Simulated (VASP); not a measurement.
A run of VASP 6.6.1:

INCAR

```
SYSTEM = W
PREC     = Accurate       ! precision mode
ENCUT    = 500            ! plane-wave cutoff, eV
EDIFF    = 1E-7           ! SCF threshold, eV
ISMEAR   = 0              ! smearing method
SIGMA    = 0.1            ! smearing width, eV
LREAL    = .False.        ! projectors in reciprocal space
LASPH    = .True.         ! aspherical terms in the spheres
NELM     = 120            ! most SCF steps
ALGO     = Normal         ! electronic algorithm
ISIF     = 3              ! what is computed and relaxed
LWAVE    = .False.        ! write WAVECAR
LCHARG   = .False.        ! write CHGCAR
GGA      = PE             ! functional
IBRION   = 2              ! ionic algorithm
NSW      = 100            ! ionic steps
EDIFFG   = -0.002         ! ionic threshold
GGA_COMPAT= .False.      
NELMIN   = 4
```

File KPOINTS:

```
Automatic mesh
0
Gamma
  18 18 18
  0 0 0
```

POSCAR

```
W
1.0
   -1.5926102181      1.5926102181      1.5926102181
    1.5926102181     -1.5926102181      1.5926102181
    1.5926102181      1.5926102181     -1.5926102181
W
1
Direct
    0.0000000000      0.0000000000      0.0000000000
```

Potentials or basis: VASP PAW PBE potentials, release 64 (W_sv).

Launch:

```console
$ cat potpaw_PBE.64/W_sv/POTCAR > POTCAR
$ mpirun -np 1 vasp_std > vasp.out
```

Hardware: 1 thread of Intel Xeon 8481C, with other jobs on the host.

Problem. Estimate the wall time of this run.

Solution. It took 20 s on 1 thread of Intel Xeon 8481C, on a shared host, peak memory 0.15 GiB. Counts: scf iterations 13, k points 195, ion steps 1.
